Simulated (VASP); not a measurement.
Set up this calculation in VASP 6.6.1, as the native input.

```
Task                   : single point
Functional             : LDA
Potentials or basis    : VASP PAW LDA potentials, release 64 (I, Cd)
Cutoff                 : 400 eV
k mesh                 : 12 × 12 × 1
Occupations            : gaussian, width 0.03 eV
Spin                   : no spin polarisation
Dipole correction      : yes
Further INCAR settings : ALGO = Normal; EDIFF = 1e-06; NBANDS = 20; NELMDL = -8
```

The structure of CdI2 lies in POSCAR:

```
CdI2
1.0
    4.3000000000      0.0000000000      0.0000000000
   -2.1500000000      3.7239092363      0.0000000000
    0.0000000000      0.0000000000     17.4600000000
I Cd
2 1
Direct
    0.3333330000      0.6666670000      0.4009163803
    0.6666670000      0.3333330000      0.5990836197
    0.0000000000      0.0000000000      0.5000000000
```

One way to write it, as run:

INCAR

```
PREC = Accurate
ENCUT = 400
EDIFF = 1E-6
ISMEAR = 0
SIGMA = 0.03
LREAL = False
LASPH = True
NELM = 120
ALGO = Normal
ISIF = 2
LWAVE = False
LCHARG = False
LDIPOL = True
IDIPOL = 3
DIPOL = 0.5 0.5 0.500
GGA = CA
NBANDS = 20
GGA_COMPAT = False
NELMDL = -8
```

KPOINTS

```
regular mesh
0
Gamma
  12 12 1
```

Potentials or basis: VASP PAW LDA potentials, release 64 (I, Cd).

Launch:

```bash
$ cat potpaw_LDA.64/I/POTCAR potpaw_LDA.64/Cd/POTCAR > POTCAR
$ mpirun -np 1 vasp_std > vasp.out
```

Results of the run:

| Quantity | Value |
| --- | --- |
| Largest force | 0.463 eV/Å |
| Band gap on the k mesh | 2.30 eV (least direct gap 2.50 eV) |

Caveat: spin-orbit coupling is left out, which moves the levels of the heavy elements.

It took 2.3 min on 1 thread of Intel Xeon 8259CL (shared host), peak memory 0.26 GiB.
